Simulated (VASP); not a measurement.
# GaN (F-43m) in VASP: single point with LDA

Aim: the single point of GaN with LDA.

Program: VASP 6.6.1. These are calculated values, not measurements. Logs are shortened: lines on timing, memory, paths and dates and some standing lists are left out, and cuts for length are marked.

### 1 The cell of the first run

Symmetry: F-43m, No. 216, cubic system. Conventional cell: a = 4.455 Å, b = 4.455 Å, c = 4.455 Å, α = 90.00°, β = 90.00°, γ = 90.00°. Ga (site symmetry -43m) has 4 N at 1.93 Å within 2.6 Å. N (site symmetry -43m) has 4 Ga at 1.93 Å within 2.6 Å.

### 2 Single point, LDA

The input, INCAR:

```
PREC = Accurate
ENCUT = 600
EDIFF = 1E-6
ISMEAR = 0
SIGMA = 0.02
LREAL = F
LASPH = T
NELM = 120
ALGO = Normal
ISIF = 2
LWAVE = F
LCHARG = T
LELF = T
LVHAR = T
NBANDS = 16
GGA_COMPAT = F
```

The input, KPOINTS:

```
regular mesh
0
Gamma
  10 10 10
```

The input, POSCAR:

```
GaN
1.0
    0.0000000000      2.2277008286      2.2277008286
    2.2277008286      0.0000000000      2.2277008286
    2.2277008286      2.2277008286      0.0000000000
Ga N
1 1
Direct
    0.0000000000      0.0000000000      0.0000000000
    0.7500000000      0.7500000000      0.7500000000
```

Potentials or basis: VASP PAW LDA potentials, release 64 (Ga_d, N).

Started as:

```
$ cat potpaw_LDA.64/Ga_d/POTCAR potpaw_LDA.64/N/POTCAR > POTCAR
$ mpirun -np 1 vasp_std > vasp.out
```

OUTCAR:

```text
PREC = Accurate
   ENCUT = 600
   EDIFF = 1E-6
   ISMEAR = 0
   LREAL = F
   LASPH = T
   NELM = 120
   ISIF = 2

 ion  position               nearest neighbor table
   1  0.000  0.000  0.000-   2 1.93   2 1.93   2 1.93   2 1.93
   2  0.750  0.750  0.750-   1 1.93   1 1.93   1 1.93   1 1.93

  LATTYP: Found a face centered cubic cell.
 ALAT       =     4.4554016572

  Lattice vectors:

 A1 = (   0.0000000000,   2.2277008286,   2.2277008286)
 A2 = (   2.2277008286,   0.0000000000,   2.2277008286)
 A3 = (   2.2277008286,   2.2277008286,   0.0000000000)

Analysis of symmetry for initial positions (statically):
=====================================================================
 Subroutine PRICEL returns:
 Original cell was already a primitive cell.

 Routine SETGRP: Setting up the symmetry group for a
 face centered cubic supercell.

 Subroutine GETGRP returns: Found 24 space group operations
 (whereof 24 operations were pure point group operations)
 out of a pool of 48 trial point group operations.

The static configuration has the point symmetry T_d .

Analysis of symmetry for dynamics (positions and initial velocities):
=====================================================================
 Subroutine PRICEL returns:
 Original cell was already a primitive cell.

 Routine SETGRP: Setting up the symmetry group for a
 face centered cubic supercell.

 Subroutine GETGRP returns: Found 24 space group operations
 (whereof 24 operations were pure point group operations)
 out of a pool of 48 trial point group operations.

The dynamic configuration has the point symmetry T_d .

 Subroutine INISYM returns: Found 24 space group operations
 (whereof 24 operations are pure point group operations),
 and found     1 'primitive' translations

----------------------------------------------------------------------------------------

                                     Primitive cell

  volume of cell :      22.1106

  direct lattice vectors                    reciprocal lattice vectors
     0.000000000  2.227700829  2.227700829    -0.224446655  0.224446655  0.224446655
     2.227700829  0.000000000  2.227700829     0.224446655 -0.224446655  0.224446655
     2.227700829  2.227700829  0.000000000     0.224446655  0.224446655 -0.224446655

  length of vectors
     3.150444725  3.150444725  3.150444725     0.388753011  0.388753011  0.388753011

  position of ions in fractional coordinates (direct lattice)
     0.000000000  0.000000000  0.000000000
     0.750000000  0.750000000  0.750000000

  ion indices of the primitive-cell ions
   primitive index   ion index
                 1           1
                 2           2

----------------------------------------------------------------------------------------

 KPOINTS: regular mesh

Automatic generation of k-mesh.
 Grid dimensions read from file:
 generate k-points for:   10   10   10

 Generating k-lattice:

  Cartesian coordinates                     Fractional coordinates (reciprocal lattice)
    -0.022444666  0.022444666  0.022444666     0.100000000  0.000000000  0.000000000
     0.022444666 -0.022444666  0.022444666     0.000000000  0.100000000  0.000000000
     0.022444666  0.022444666 -0.022444666     0.000000000  0.000000000  0.100000000

  Length of vectors
     0.038875301  0.038875301  0.038875301

  Shift w.r.t. Gamma in fractional coordinates (k-lattice)
     0.000000000  0.000000000  0.000000000

 Subroutine IBZKPT returns following result:
 ===========================================

 Found     47 irreducible k-points:

 Following reciprocal coordinates:
            Coordinates               Weight
  0.000000  0.000000  0.000000      1.000000
  0.100000  0.000000  0.000000      8.000000
  0.200000  0.000000  0.000000      8.000000
  0.300000  0.000000  0.000000      8.000000
  0.400000  0.000000  0.000000      8.000000
  0.500000  0.000000  0.000000      4.000000
[... 16 lines left out ...]
  0.300000  0.300000  0.000000      6.000000
  0.400000  0.300000  0.000000     24.000000
 [... further k-points ...]
   k-points           NKPTS =     47   k-points in BZ     NKDIM =     47   number of bands    NBANDS=     16
   number of dos      NEDOS =    301   number of ions     NIONS =      2
   total plane-waves  NPLWV =  21952
   dimension x,y,z NGX =    28 NGY =   28 NGZ =   28
   dimension x,y,z NGXF=    56 NGYF=   56 NGZF=   56
   ions per type =               1   1
   NGX,Y,Z   is equivalent  to a cutoff of  14.78, 14.78, 14.78 a.u.
   NGXF,Y,Z  is equivalent  to a cutoff of  29.55, 29.55, 29.55 a.u.
 SYSTEM =  unknown system
   PREC   = accura    normal or accurate (medium, high low for compatibility)
   ISTART =      0    job   : 0-new  1-cont  2-samecut
   ICHARG =      2    charge: 1-file 2-atom 10-const
   ISPIN  =      1    spin polarized calculation?
   LNONCOLLINEAR =      F non collinear calculations
   LSORBIT =      F    spin-orbit coupling
   LASPH  =      T    aspherical Exc in radial PAW
   ENCUT  =  600.0 eV  44.10 Ry    6.64 a.u.   6.29  6.29  6.29*2*pi/ulx,y,z
   NELM   =    120;   NELMIN=  2; NELMDL= -5     # of ELM steps
   EDIFF  = 0.1E-05   stopping-criterion for ELM
   LREAL  =      F    real-space projection
   EDIFFG = 0.1E-04   stopping-criterion for IOM
   NSW    =      0    number of steps for IOM
   IBRION =     -1    ionic relax: 0-MD 1-quasi-New 2-CG
   NFREE  =      0    steps in history (QN), initial steepest desc. (CG)
   ISIF   =      2    stress and relaxation
   ISYM   =      2    0-nonsym 1-usesym 2-fastsym
   POTIM  = 0.5000    time-step for ionic-motion
   TEBEG  =    0.0;   TEEND  =   0.0 temperature during run
   PSTRESS=    0.0 pullay stress
   NELECT =      18.0000    total number of electrons
   NUPDOWN=      -1.0000    fix difference up-down
   EMIN   =  10.00;   EMAX   =-10.00  energy-range for DOS
   EFERMI =   0.00;   METHOD = LEGACY
   ISMEAR =     0;   SIGMA  =   0.02  broadening in eV -4-tet -1-fermi 0-gaus
   EFERMI_NEDOS =   21; number of points for ismear=-14 and -15
   IALGO  =     38    algorithm
   IMIX   =      4    mixing-type and parameters
     AMIX     =   0.40;   BMIX     =  1.00
     AMIX_MAG =   1.60;   BMIX_MAG =  1.00
  volume/ion in A,a.u.               =      11.06        74.60
  Fermi-wavevector in a.u.,A,eV,Ry     =   1.528617  2.888668 31.792341  2.336671
  Thomas-Fermi vector in A             =   2.636351
   LORBIT       =      0    0 simple, 1 ext, 2 COOP (PROOUT), +10 PAW based schemes
   GGA     = CA    functional components
   LHFCALC =     F    Hartree Fock is set to
   AEXX    =    0.0000 exact exchange contribution
   IVDW    =     0    specifies the selected vdW correction
   LEPSILON=     F    determine dielectric tensor
   LRPA    =     F    only Hartree local field effects (RPA)
 non-spin polarized calculation
 Gauss-broadening in eV      SIGMA  =   0.02
  energy-cutoff  :      600.00
  volume of cell :       22.11
 maximum number of plane-waves:       754
 NGX is ok and might be reduce to    28

 number of electron      18.0000001 magnetization

 Free energy of the ion-electron system (eV)
  ---------------------------------------------------
  ext. energy  EPLUGINS =         0.00000000
  ---------------------------------------------------
  free energy    TOTEN  =       -13.94409870 eV

  energy without entropy =      -13.94409870  energy(sigma->0) =      -13.94409870

 E-fermi :   5.6251     XC(G=0): -12.3037

 val. band max:        5.4190191529   @ k =   0.0000   0.0000   0.0000
 cond. band min:       7.3909799206   @ k =   0.0000   0.0000   0.0000
 fundamental gap:      1.9719607677
 Fermi energy:         5.6251086593

 k-point     1 :       0.0000    0.0000    0.0000
  band No.  band energies     occupation
      1     -10.6889      2.00000
      2      -8.1720      2.00000
      3      -8.1720      2.00000
      4      -8.1720      2.00000
      5      -7.8177      2.00000
      6      -7.8177      2.00000
[... 8 lines left out ...]
     15      24.3617      0.00000
     16      24.3617      0.00000

 k-point     2 :       0.1000    0.0000    0.0000
  band No.  band energies     occupation
      1     -10.5693      2.00000
      2      -8.1569      2.00000
      3      -8.1569      2.00000
      4      -8.1340      2.00000
      5      -7.8192      2.00000
      6      -7.8192      2.00000
[... 8 lines left out ...]
     15      23.0799      0.00000
     16      23.0799      0.00000

 k-point     3 :       0.2000    0.0000    0.0000
  band No.  band energies     occupation
      1     -10.2675      2.00000
      2      -8.1221      2.00000
      3      -8.1221      2.00000
      4      -7.9681      2.00000
      5      -7.8181      2.00000
      6      -7.8181      2.00000
[... 8 lines left out ...]
     15      22.3046      0.00000
     16      22.3046      0.00000

 k-point     4 :       0.3000    0.0000    0.0000
  band No.  band energies     occupation
      1      -9.9497      2.00000
      2      -8.0913      2.00000
      3      -8.0913      2.00000
      4      -7.8032      2.00000
      5      -7.8032      2.00000
      6      -7.5427      2.00000
[... 8 lines left out ...]
     15      22.8131      0.00000
     16      22.8131      0.00000

 k-point     5 :       0.4000    0.0000    0.0000
  band No.  band energies     occupation
      1      -9.7655      2.00000
      2      -8.0782      2.00000
      3      -8.0782      2.00000
      4      -7.7782      2.00000
      5      -7.7782      2.00000
      6      -6.8602      2.00000
[... 8 lines left out ...]
     15      24.2576      0.00000
     16      24.2576      0.00000

 k-point     6 :       0.5000    0.0000    0.0000
  band No.  band energies     occupation
      1      -9.7139      2.00000
      2      -8.0758      2.00000
      3      -8.0758      2.00000
      4      -7.7657      2.00000
      5      -7.7657      2.00000
      6      -6.4388      2.00000
[... 8 lines left out ...]
     15      25.2907      0.00000
     16      25.2907      0.00000

 k-point     7 :       0.1000    0.1000    0.0000
  band No.  band energies     occupation
      1     -10.5299      2.00000
      2      -8.1436      2.00000
      3      -8.1436      2.00000
      4      -8.1387      2.00000
      5      -7.8293      2.00000
      6      -7.8096      2.00000
[... 8 lines left out ...]
     15      24.6726      0.00000
     16      25.0834      0.00000

 k-point     8 :       0.2000    0.1000    0.0000
  band No.  band energies     occupation
      1     -10.2902      2.00000
      2      -8.1222      2.00000
      3      -8.1074      2.00000
      4      -8.0250      2.00000
      5      -7.8278      2.00000
      6      -7.8015      2.00000
[... 8 lines left out ...]
     15      24.1643      0.00000
     16      24.3041      0.00000

 k-point     9 :       0.3000    0.1000    0.0000
  band No.  band energies     occupation
      1      -9.9825      2.00000
      2      -8.0939      2.00000
      3      -8.0720      2.00000
      4      -7.8760      2.00000
      5      -7.7877      2.00000
      6      -7.6243      2.00000
[... 8 lines left out ...]
     15      23.3147      0.00000
     16      24.2833      0.00000
[... 172 lines left out ...]
 k-point    19 :       0.5000    0.2000    0.0000
  band No.  band energies     occupation
      1      -9.6330      2.00000
      2      -8.0600      2.00000
      3      -7.9900      2.00000
      4      -7.8668      2.00000
      5      -7.7613      2.00000
      6      -6.3318      2.00000
[... 8 lines left out ...]
     15      25.8703      0.00000
     16      26.2858      0.00000

 k-point    20 :      -0.4000    0.2000    0.0000
  band No.  band energies     occupation
      1      -9.6257      2.00000
      2      -8.0653      2.00000
      3      -7.9966      2.00000
      4      -7.8325      2.00000
      5      -7.7883      2.00000
      6      -6.1841      2.00000
[... 8 lines left out ...]
     15      24.2482      0.00000
     16      25.9250      0.00000

 k-point    21 :      -0.3000    0.2000    0.0000
  band No.  band energies     occupation
      1      -9.6912      2.00000
      2      -8.0667      2.00000
      3      -8.0163      2.00000
      4      -7.8258      2.00000
      5      -7.8247      2.00000
      6      -6.7208      2.00000
[... 8 lines left out ...]
     15      22.8784      0.00000
     16      26.2919      0.00000

 k-point    22 :      -0.2000    0.2000    0.0000
  band No.  band energies     occupation
      1      -9.8523      2.00000
      2      -8.0745      2.00000
      3      -8.0568      2.00000
      4      -7.8432      2.00000
      5      -7.8369      2.00000
      6      -7.3466      2.00000
[... 8 lines left out ...]
     15      22.9176      0.00000
     16      26.2098      0.00000

 k-point    23 :       0.3000    0.3000    0.0000
  band No.  band energies     occupation
      1      -9.7609      2.00000
      2      -8.0190      2.00000
      3      -7.9622      2.00000
      4      -7.9622      2.00000
      5      -7.7620      2.00000
      6      -7.3308      2.00000
[... 8 lines left out ...]
     15      27.7312      0.00000
     16      28.3185      0.00000

 k-point    24 :       0.4000    0.3000    0.0000
  band No.  band energies     occupation
      1      -9.6413      2.00000
      2      -8.0375      2.00000
      3      -7.9249      2.00000
      4      -7.9235      2.00000
      5      -7.7508      2.00000
      6      -6.8260      2.00000
[... 8 lines left out ...]
     15      28.1207      0.00000
     16      28.1545      0.00000

 [... further k-points ...]

------------------------ aborting loop because EDIFF is reached ----------------------------------------

  FORCE on cell =-STRESS in cart. coord.  units (eV):
  Direction    XX          YY          ZZ          XY          YZ          ZX
  --------------------------------------------------------------------------------------
  -------------------------------------------------------------------------------------
  Total        0.1402374      0.1402374      0.1402374      0.0000000      0.0000000     -0.0000000
  in kB       10.1618772     10.1618772     10.1618772      0.0000000      0.0000000     -0.0000000
  external PRESSURE =      10.1618772 kB  Pullay stress =       0.0000000 kB

 VOLUME and BASIS-vectors are now :
 -----------------------------------------------------------------------------
  energy-cutoff  :      600.00
  volume of cell :       22.11
      direct lattice vectors                 reciprocal lattice vectors
     0.000000000  2.227700829  2.227700829    -0.224446655  0.224446655  0.224446655
     2.227700829  0.000000000  2.227700829     0.224446655 -0.224446655  0.224446655
     2.227700829  2.227700829  0.000000000     0.224446655  0.224446655 -0.224446655

 POSITION                                       TOTAL-FORCE (eV/Angst)
 -----------------------------------------------------------------------------------
      0.00000      0.00000      0.00000         0.000000      0.000000      0.000000
      3.34155      3.34155      3.34155        -0.000000     -0.000000     -0.000000
 -----------------------------------------------------------------------------------
    total drift:                                0.000000      0.000000     -0.000000

  FREE ENERGIE OF THE ION-ELECTRON SYSTEM (eV)
  ---------------------------------------------------
  free  energy   TOTEN  =       -13.9440987048 eV

  energy  without entropy=      -13.9440987048  energy(sigma->0) =      -13.94409870
```

Wall time 28 s (1 thread of Intel Xeon 8481C, shared host); peak memory 0.16 GiB.

What came out:

| Property | Result |
| --- | --- |
| Free energy | -13.9441 eV |
| Pressure | 1.0 GPa |
| Band gap on the k mesh | 1.97 eV |

Levels at points of the mesh, in eV from the valence-band top:
```tsv
k point	band 5	band 6	band 7	band 8	band 9	band 10	band 11	band 12	band 13	band 14
(0.00, 0.00, 0.00)	-13.24	-13.24	0.00	0.00	0.00	1.97	10.33	10.33	10.33	17.77
(0.50, 0.00, 0.00)	-13.18	-11.86	-7.35	-1.02	-1.02	4.78	8.77	10.38	10.38	15.68
(0.50, 0.50, 0.00)	-13.15	-11.38	-6.35	-2.86	-2.86	3.26	6.69	11.75	14.12	14.12
```
